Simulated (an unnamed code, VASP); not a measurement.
## BiSbP2 in VASP and in the unnamed code

```
Sb Bi P
1.0
     3.17537    0.00000    0.00000
    -1.58768    2.74995    0.00000
     0.00000    0.00000   11.23748
Sb Bi P
1 1 2
Direct
  0.00000 0.00000 0.50000
  0.00000 0.00000 0.00000
  0.00000 0.00000 0.25663
  0.00000 0.00000 0.74337
```

Alike in both runs: functional PBE; k mesh 18 × 18 × 4; occupations gaussian, width 0.1 eV; no spin polarisation.

The unnamed code relaxed the structure, and its values are those at the end. VASP's run is a single point on that final structure, the one shown.

|  | VASP | unnamed code |
| --- | --- | --- |
| version | VASP 6.6.1 | unnamed code |
| potentials or method | VASP PAW PBE potentials, release 64 (Sb, Bi_d, P) | scalar-relativistic, plane waves, PAW |
| plane-wave cutoff (eV) | 520 | 420 |
| valence electrons in the cell | 30 | 40 |

|  | VASP | unnamed code | unnamed code less VASP |
| --- | --- | --- | --- |
| gap on the k mesh at the Fermi level (eV) | none | none | - |
| pressure (GPa) | 0.0 | 0.0 | +0.04 |

A gap of «none» marks a metal or a gap that the smearing closes. With one functional, cell and mesh, what is left measures potentials, basis and numerics. VASP's potentials hold 30 valence electrons a cell and the unnamed code's 40, so a difference there can come from the potentials and not from the codes.

Neither program's run includes spin-orbit coupling.

Time and hardware:

|  | VASP | unnamed code |
| --- | --- | --- |
| wall time | not given | 42 s |
| run on | 1 core | 1 thread |
| processor | Intel Xeon 8259CL | Intel Xeon 6975P-C (Granite Rapids) |
| launch command | `mpirun -np 1 vasp_std > vasp.out` | `dft run input.yaml --threads 1 --pin off --max-ram 2048MiB --backend cpu --events-out ev --progress --plain --runs-dir out` |

Each time is that of a single run on a shared host, so it is rough. The unnamed code's time covers its whole relaxation, of 5 steps. The unnamed code was a development build. These times show the scale of the cost.
